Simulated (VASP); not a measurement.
Here is a VASP 6.6.1 calculation.

The input INCAR:

```
  ALGO = Normal
  EDIFF = 1E-7
  ENCUT = 520
  GGA = RE
  ISIF = 2
  ISMEAR = -1
  LASPH = True
  LCHARG = False
  LREAL = False
  LWAVE = False
  NBANDS = 15
  NELM = 80
  PREC = Accurate
  SIGMA = 0.1
```

Contents of KPOINTS:

```
k-points
0
Gamma
  13 13 7
```

File POSCAR:

```
Os
1.0
    2.7626930918      0.0000000000      0.0000000000
   -1.3813465459      2.3925624004      0.0000000000
    0.0000000000      0.0000000000      4.3528455339
Os
2
Direct
    0.3333333333      0.6666666667      0.2500000000
    0.6666666667      0.3333333333      0.7500000000
```

Potentials or basis: VASP PAW PBE potentials, release 64 (Os).

Launch:

```sh
$ cat potpaw_PBE.64/Os/POTCAR > POTCAR
$ mpirun -np 1 vasp_std > vasp.out
```

(1) Predict the pressure.

(2) Estimate the band gap on the k mesh.

Results:

(1) -0.4 GPa.

(2) zero (bands 8 and 9 overlap by 3.65 eV).

Caveat: the PAW data sets were made with another functional, which shifts forces and pressure a little; spin-orbit coupling is left out, which moves the levels of the heavy elements.

Cost: the revPBE single point behind this (2 atoms in its input) took 14 s of wall time on one MPI rank of Intel Xeon 6975P-C (Granite Rapids). The host was shared with other jobs, which can slow a run.
